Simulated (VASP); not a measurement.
Set up this calculation in VASP 6.6.1, as the native input.

```
Task                   : relaxation of cell and atoms
Functional             : PBE
Potentials or basis    : VASP PAW PBE potentials, release 64 (Sb, As, N)
Cutoff                 : 600 eV
k mesh                 : 6 × 6 × 4
Occupations            : gaussian, width 0.1 eV
Spin                   : no spin polarisation
Dipole correction      : no
Further INCAR settings : ALGO = Normal; EDIFF = 1e-07; IBRION = 2; EDIFFG = -0.04; NSW = 90; ISIF = 3
```

The structure of SbAsN2 lies in POSCAR:

```
SbAsN2
1.0
    3.1327622433      0.0000000000      0.0000000000
    0.0000000000      3.1327622433      0.0000000000
    0.0000000000      0.0000000000      6.1996985521
Sb As N
1 1 2
Direct
    0.0000000000      0.0000000000      0.0000000000
    0.5000000000      0.5000000000      0.5000000000
    0.5000000000      0.5000000000      0.8042889272
    0.5000000000      0.5000000000      0.1957110728
```

The cell was generated, and may not be a known phase.

These files were run (other wordings do the same):

INCAR

```
SYSTEM = SbAsN2
ALGO = Normal
EDIFF = 1E-7
EDIFFG = -0.04
ENCUT = 600
GGA = PE
GGA_COMPAT = .False.
IBRION = 2
ISIF = 3
ISMEAR = 0
LASPH = .True.
LCHARG = .False.
LREAL = .False.
LWAVE = .False.
NELM = 120
NELMIN = 4
NSW = 90
PREC = Accurate
SIGMA = 0.1
```

KPOINTS

```
k-points
0
Gamma
  6 6 4
  0 0 0
```

Potentials or basis: VASP PAW PBE potentials, release 64 (Sb, As, N).

The run is started by

```sh
$ cat potpaw_PBE.64/Sb/POTCAR potpaw_PBE.64/As/POTCAR potpaw_PBE.64/N/POTCAR > POTCAR
$ mpirun -np 1 vasp_std > vasp.out
```

It gave:

* Relaxed volume: 14.30 Å³/atom
* Relaxed cell: a = 2.987 Å, b = 2.987 Å, c = 6.413 Å, α = 90.00°, β = 90.00°, γ = 90.00°
* Space group after relaxing (to 0.1 Å): P4/mmm (No. 123)
* Energy gained by relaxing: 32.9 meV/atom
* Ionic steps: 9
* Pressure after relaxing: 0.1 GPa
* Largest force after relaxing: 0.025 eV/Å
* Band gap on the k mesh: zero (bands 10 and 11 overlap by 2.95 eV)

Caveat: spin-orbit coupling is left out, which moves the levels of the heavy elements.

It took 2.3 min on 1 thread of Intel Xeon 8481C (shared host), peak memory 0.23 GiB.
